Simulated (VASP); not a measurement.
# Er3Se (P6/mmm) in VASP: relaxation of cell and atoms with PBE

Aim: the relaxation of cell and atoms of Er3Se with PBE.

Program: VASP 6.6.1. These are calculated values, not measurements. Logs are shortened: lines on timing, memory, paths and dates and some standing lists are left out, and cuts for length are marked.

## Step 1: The cell of the first run

Symmetry: P6/mmm, No. 191, hexagonal system. Conventional cell: a = 5.839 Å, b = 5.839 Å, c = 5.341 Å, α = 90.00°, β = 90.00°, γ = 120.00°. Er (site symmetry -6m2) has 6 Er at 3.37 Å and 6 Se at 4.30 Å within 4.4 Å. Within 3.5 Å of Er (site symmetry 6/mmm) lie 2 Se at 2.67 Å and 6 Er at 3.37 Å. Se (site symmetry 6/mmm) has 2 Er at 2.67 Å within 3.5 Å.

The cell was generated, and may not be a known phase.

## Step 2: Relaxation of cell and atoms, PBE

Input file INCAR:

```
PREC     = Accurate       # precision mode
ENCUT    = 500            # plane-wave cutoff, eV
EDIFF    = 1E-7           # SCF threshold, eV
ISMEAR   = 0              # smearing method
SIGMA    = 0.1            # smearing width, eV
LREAL    = False          # projectors in reciprocal space
LASPH    = True           # aspherical terms in the spheres
NELM     = 200            # most SCF steps
ALGO     = Normal         # electronic algorithm
ISIF     = 3              # what is computed and relaxed
LWAVE    = False          # write WAVECAR
LCHARG   = False          # write CHGCAR
GGA      = PE             # functional
IBRION   = 2              # ionic algorithm
NSW      = 100            # ionic steps
EDIFFG   = -0.01          # ionic threshold
GGA_COMPAT= False        
NELMIN   = 4            
LMAXMIX  = 6              # l up to which the mixer works
```

Input file KPOINTS:

```
Automatic mesh
0
Gamma
  12 12 10
```

Input file POSCAR:

```
Er3Se
1.0
    5.8387425146      0.0000000000      0.0000000000
   -2.9193712573      5.0564993438      0.0000000000
    0.0000000000      0.0000000000      5.3407299094
Er Se
3 1
Direct
    0.3333333333      0.6666666667      0.5000000000
    0.6666666667      0.3333333333      0.5000000000
    0.0000000000      0.0000000000      0.5000000000
    0.0000000000      0.0000000000      0.0000000000
```

Potentials or basis: VASP PAW PBE potentials, release 64 (Er_3, Se), 4f in core.

On the command line:

```
cat potpaw_PBE.64/Er_3/POTCAR potpaw_PBE.64/Se/POTCAR > POTCAR
mpirun -np 1 vasp_std > vasp.out
```

OUTCAR:

```text
PREC = Accurate
   ENCUT = 500
   EDIFF = 1E-7
   ISMEAR = 0
   LREAL = False
   LASPH = True
   NELM = 200
   ISIF = 3
   GGA = PE
   IBRION = 2
   NSW = 100
   EDIFFG = -0.01
   NELMIN = 4

 ion  position               nearest neighbor table
   1  0.333  0.667  0.500-   3 3.37   2 3.37   2 3.37   3 3.37   3 3.37   2 3.37
   2  0.667  0.333  0.500-   1 3.37   3 3.37   1 3.37   3 3.37   3 3.37   1 3.37
   3  0.000  0.000  0.500-   4 2.67   4 2.67   1 3.37   2 3.37   2 3.37   1 3.37   2 3.37   1 3.37

   4  0.000  0.000  0.000-   3 2.67   3 2.67

  LATTYP: Found a hexagonal cell.
 ALAT       =     5.8387425146
 C/A-ratio  =     0.9147055031

  Lattice vectors:

 A1 = (   5.8387425146,   0.0000000000,   0.0000000000)
 A2 = (  -2.9193712573,   5.0564993438,   0.0000000000)
 A3 = (   0.0000000000,   0.0000000000,   5.3407299094)

Analysis of symmetry for initial positions (statically):
=====================================================================
 Subroutine PRICEL returns:
 Original cell was already a primitive cell.

 Routine SETGRP: Setting up the symmetry group for a
 hexagonal supercell.

 Subroutine GETGRP returns: Found 24 space group operations
 (whereof 24 operations were pure point group operations)
 out of a pool of 24 trial point group operations.

The static configuration has the point symmetry D_6h.

Analysis of symmetry for dynamics (positions and initial velocities):
=====================================================================
 Subroutine PRICEL returns:
 Original cell was already a primitive cell.

 Routine SETGRP: Setting up the symmetry group for a
 hexagonal supercell.

 Subroutine GETGRP returns: Found 24 space group operations
 (whereof 24 operations were pure point group operations)
 out of a pool of 24 trial point group operations.

The dynamic configuration has the point symmetry D_6h.

 Subroutine INISYM returns: Found 24 space group operations
 (whereof 24 operations are pure point group operations),
 and found     1 'primitive' translations

----------------------------------------------------------------------------------------

                                     Primitive cell

  volume of cell :     157.6776

  direct lattice vectors                    reciprocal lattice vectors
     5.838742515  0.000000000  0.000000000     0.171269755  0.098882639  0.000000000
    -2.919371257  5.056499344  0.000000000     0.000000000  0.197765278  0.000000000
     0.000000000  0.000000000  5.340729909     0.000000000  0.000000000  0.187240324

  length of vectors
     5.838742515  5.838742515  5.340729909     0.197765278  0.197765278  0.187240324

  position of ions in fractional coordinates (direct lattice)
     0.333333333  0.666666667  0.500000000
     0.666666667  0.333333333  0.500000000
     0.000000000  0.000000000  0.500000000
     0.000000000  0.000000000  0.000000000

  ion indices of the primitive-cell ions
   primitive index   ion index
                 1           1
                 2           2
                 3           3
                 4           4

----------------------------------------------------------------------------------------

 KPOINTS: Automatic mesh

Automatic generation of k-mesh.
 Grid dimensions read from file:
 generate k-points for:   12   12   10

 Generating k-lattice:

  Cartesian coordinates                     Fractional coordinates (reciprocal lattice)
     0.014272480  0.008240220  0.000000000     0.083333333 -0.000000000  0.000000000
     0.000000000  0.016480440  0.000000000     0.000000000  0.083333333  0.000000000
     0.000000000  0.000000000  0.018724032     0.000000000  0.000000000  0.100000000

  Length of vectors
     0.016480440  0.016480440  0.018724032

  Shift w.r.t. Gamma in fractional coordinates (k-lattice)
     0.000000000  0.000000000  0.000000000

 Subroutine IBZKPT returns following result:
 ===========================================

 Found    114 irreducible k-points:

 Following reciprocal coordinates:
            Coordinates               Weight
  0.000000  0.000000  0.000000      1.000000
  0.083333  0.000000  0.000000      6.000000
  0.166667  0.000000  0.000000      6.000000
  0.250000  0.000000  0.000000      6.000000
  0.333333  0.000000  0.000000      6.000000
  0.416667 -0.000000  0.000000      6.000000
[... 16 lines left out ...]
  0.250000  0.000000  0.100000     12.000000
  0.333333  0.000000  0.100000     12.000000
 [... further k-points ...]
   k-points           NKPTS =    114   k-points in BZ     NKDIM =    114   number of bands    NBANDS=     20
   number of dos      NEDOS =    301   number of ions     NIONS =      4
   total plane-waves  NPLWV =  92160
   dimension x,y,z NGX =    48 NGY =   48 NGZ =   40
   dimension x,y,z NGXF=    96 NGYF=   96 NGZF=   80
   ions per type =               3   1
   NGX,Y,Z   is equivalent  to a cutoff of  13.67, 13.67, 12.45 a.u.
   NGXF,Y,Z  is equivalent  to a cutoff of  27.33, 27.33, 24.90 a.u.
 SYSTEM =  unknown system
   PREC   = accura    normal or accurate (medium, high low for compatibility)
   ISTART =      0    job   : 0-new  1-cont  2-samecut
   ICHARG =      2    charge: 1-file 2-atom 10-const
   ISPIN  =      1    spin polarized calculation?
   LNONCOLLINEAR =      F non collinear calculations
   LSORBIT =      F    spin-orbit coupling
   LASPH  =      T    aspherical Exc in radial PAW
   ENCUT  =  500.0 eV  36.75 Ry    6.06 a.u.  10.65 10.65  9.74*2*pi/ulx,y,z
   NELM   =    200;   NELMIN=  4; NELMDL= -5     # of ELM steps
   EDIFF  = 0.1E-06   stopping-criterion for ELM
   LREAL  =      F    real-space projection
   EDIFFG = -.1E-01   stopping-criterion for IOM
   NSW    =    100    number of steps for IOM
   IBRION =      2    ionic relax: 0-MD 1-quasi-New 2-CG
   NFREE  =      1    steps in history (QN), initial steepest desc. (CG)
   ISIF   =      3    stress and relaxation
   ISYM   =      2    0-nonsym 1-usesym 2-fastsym
   POTIM  = 0.5000    time-step for ionic-motion
   TEBEG  =    0.0;   TEEND  =   0.0 temperature during run
   PSTRESS=    0.0 pullay stress
   NELECT =      33.0000    total number of electrons
   NUPDOWN=      -1.0000    fix difference up-down
   EMIN   =  10.00;   EMAX   =-10.00  energy-range for DOS
   EFERMI =   0.00;   METHOD = LEGACY
   ISMEAR =     0;   SIGMA  =   0.10  broadening in eV -4-tet -1-fermi 0-gaus
   EFERMI_NEDOS =   21; number of points for ismear=-14 and -15
   IALGO  =     38    algorithm
   IMIX   =      4    mixing-type and parameters
     AMIX     =   0.40;   BMIX     =  1.00
     AMIX_MAG =   1.60;   BMIX_MAG =  1.00
  volume/ion in A,a.u.               =      39.42       266.02
  Fermi-wavevector in a.u.,A,eV,Ry     =   0.971977  1.836771 12.853970  0.944740
  Thomas-Fermi vector in A             =   2.102238
   LORBIT       =      0    0 simple, 1 ext, 2 COOP (PROOUT), +10 PAW based schemes
   GGA     = PE    functional components
   LHFCALC =     F    Hartree Fock is set to
   AEXX    =    0.0000 exact exchange contribution
   IVDW    =     0    specifies the selected vdW correction
   LEPSILON=     F    determine dielectric tensor
   LRPA    =     F    only Hartree local field effects (RPA)
 conjugate gradient relaxation of ions
 non-spin polarized calculation
 Gauss-broadening in eV      SIGMA  =   0.10
  energy-cutoff  :      500.00
  volume of cell :      157.68
 maximum number of plane-waves:      4039
 NGX is ok and might be reduce to    48

--------------------------------------- Ionic step        1  -------------------------------------------

 number of electron      32.9999997 magnetization

 Free energy of the ion-electron system (eV)
  ---------------------------------------------------
  ext. energy  EPLUGINS =         0.00000000
  ---------------------------------------------------
  free energy    TOTEN  =       -16.06525926 eV

  energy without entropy =      -16.02100306  energy(sigma->0) =      -16.04313116

------------------------ aborting loop because EDIFF is reached ----------------------------------------

  FORCE on cell =-STRESS in cart. coord.  units (eV):
  Direction    XX          YY          ZZ          XY          YZ          ZX
  --------------------------------------------------------------------------------------
  -------------------------------------------------------------------------------------
  Total        0.2985947      0.2985947      0.1492173     -0.0000000      0.0000000      0.0000000
  in kB        3.0340506      3.0340506      1.5162120     -0.0000000      0.0000000      0.0000000
  external PRESSURE =       2.5281044 kB  Pullay stress =       0.0000000 kB

 VOLUME and BASIS-vectors are now :
 -----------------------------------------------------------------------------
  energy-cutoff  :      500.00
  volume of cell :      157.68
      direct lattice vectors                 reciprocal lattice vectors
     5.838742515  0.000000000  0.000000000     0.171269755  0.098882639  0.000000000
    -2.919371257  5.056499344  0.000000000     0.000000000  0.197765278  0.000000000
     0.000000000  0.000000000  5.340729909     0.000000000  0.000000000  0.187240324
[... 77 lines left out ...]
 POSITION                                       TOTAL-FORCE (eV/Angst)
 -----------------------------------------------------------------------------------
     -0.00000      3.38459      2.67575        -0.000000      0.000000     -0.000000
      2.93114      1.69230      2.67575         0.000000     -0.000000      0.000000
     -2.93114      5.07689      2.67575         0.000000      0.000000      0.000000
     -2.93114      5.07689      5.35149         0.000000      0.000000      0.000000
 -----------------------------------------------------------------------------------
    total drift:                               -0.000000      0.000000     -0.000000

  FREE ENERGIE OF THE ION-ELECTRON SYSTEM (eV)
  ---------------------------------------------------
  free  energy   TOTEN  =       -16.0665978319 eV

  energy  without entropy=      -16.0221322852  energy(sigma->0) =      -16.04436506

--------------------------------------- Ionic step        4  -------------------------------------------

 number of electron      32.9999999 magnetization

 Free energy of the ion-electron system (eV)
  ---------------------------------------------------
  ext. energy  EPLUGINS =         0.00000000
  ---------------------------------------------------
  free energy    TOTEN  =       -16.06665318 eV

  energy without entropy =      -16.02216720  energy(sigma->0) =      -16.04441019

 E-fermi :   1.9488     XC(G=0):  -8.1926

 val. band max:        1.9461749202   @ k =   0.3333   0.0833   0.4000
 cond. band min:       1.9495287228   @ k =   0.1667   0.0000   0.0000
 fundamental gap:      0.0033538026
 Fermi energy:         1.9488319642

 k-point     1 :       0.0000    0.0000    0.0000
  band No.  band energies     occupation
      1     -24.1253      2.00000
      2     -24.0592      2.00000
      3     -23.8478      2.00000
      4     -23.8478      2.00000
      5     -23.6103      2.00000
      6     -23.6103      2.00000
[... 12 lines left out ...]
     19       2.6897      0.00000
     20       2.6901      0.00000
[... 507 lines left out ...]
 k-point    24 :       0.3333    0.0000    0.1000
  band No.  band energies     occupation
      1     -24.1109      2.00000
      2     -24.0731      2.00000
      3     -23.8988      2.00000
      4     -23.8164      2.00000
      5     -23.6150      2.00000
      6     -23.5567      2.00000
[... 12 lines left out ...]
     19       2.2236      0.00010
     20       2.5864      0.00000

 [... further k-points ...]

------------------------ aborting loop because EDIFF is reached ----------------------------------------

  FORCE on cell =-STRESS in cart. coord.  units (eV):
  Direction    XX          YY          ZZ          XY          YZ          ZX
  --------------------------------------------------------------------------------------
  -------------------------------------------------------------------------------------
  Total       -0.0066427     -0.0066427      0.0117405      0.0000000      0.0000000      0.0000000
  in kB       -0.0668299     -0.0668299      0.1181162      0.0000000      0.0000000      0.0000000
  external PRESSURE =      -0.0051812 kB  Pullay stress =       0.0000000 kB

 VOLUME and BASIS-vectors are now :
 -----------------------------------------------------------------------------
  energy-cutoff  :      500.00
  volume of cell :      159.25
      direct lattice vectors                 reciprocal lattice vectors
     5.865108301  0.000000000  0.000000000     0.170499835  0.098438126 -0.000000000
    -2.932554151  5.079332785 -0.000000000    -0.000000000  0.196876252 -0.000000000
     0.000000000  0.000000000  5.345693423    -0.000000000  0.000000000  0.187066470

 POSITION                                       TOTAL-FORCE (eV/Angst)
 -----------------------------------------------------------------------------------
     -0.00000      3.38622      2.67285        -0.000000      0.000000     -0.000000
      2.93255      1.69311      2.67285         0.000000     -0.000000      0.000000
      0.00000      0.00000      2.67285         0.000000      0.000000      0.000000
      0.00000      0.00000      0.00000        -0.000000      0.000000      0.000000
 -----------------------------------------------------------------------------------
    total drift:                                0.000000      0.000000     -0.000000

  FREE ENERGIE OF THE ION-ELECTRON SYSTEM (eV)
  ---------------------------------------------------
  free  energy   TOTEN  =       -16.0666531788 eV

  energy  without entropy=      -16.0221671976  energy(sigma->0) =      -16.04441019

 reached required accuracy - stopping structural energy minimisation
```

Wall time 20 min (1 thread of Intel Xeon Platinum 8375C at 2.90GHz (Ice Lake), shared host); peak memory 0.54 GiB.

What came out:

```yaml
Free_energy: -16.0667 eV
Relaxed_volume: 39.81 Å³/atom
Relaxed_cell: a = 5.865 Å, b = 5.865 Å, c = 5.346 Å, α = 90.00°, β = 90.00°, γ = 120.00°
Space_group_after_relaxing_to_0.1_Å: P6/mmm (No. 191)
Energy_gained_by_relaxing: 0.3 meV/atom
Ionic_steps: 4
Pressure_after_relaxing: 0.0 GPa
Band_gap_on_the_k_mesh: zero (an odd number of electrons rules out a gap without spin polarisation)
```

Step by step:
| step | energy change (eV) | largest force (eV/Å) | pressure (GPa) | volume (Å³) |
| --- | --- | --- | --- | --- |
| 1 | 0.0000 | 0.0000 | 0.25 | 157.68 |
| 2 | -0.0013 | 0.0000 | 0.01 | 159.10 |
| 3 | -0.0013 | 0.0000 | -0.02 | 159.27 |
| 4 | -0.0014 | 0.0000 | 0.00 | 159.25 |

Final structure:
```yaml
crystal:
  lattice:
    - [5.86511, 0.00000, 0.00000]
    - [-2.93255, 5.07933, 0.00000]
    - [0.00000, 0.00000, 5.34569]
  atoms:
    - { symbol: Er, position: [0.33333, 0.66667, 0.50000] }
    - { symbol: Er, position: [0.66667, 0.33333, 0.50000] }
    - { symbol: Er, position: [0.00000, 0.00000, 0.50000] }
    - { symbol: Se, position: [0.00000, 0.00000, 0.00000] }
```

Caveat: spin-orbit coupling is left out, which moves the levels of the heavy elements; the 4f electrons are frozen in the core, so they carry no moment and show no levels; the run has no spin polarisation. Spin polarisation is off, so any magnetic state and its effect on volume and gap are missing.
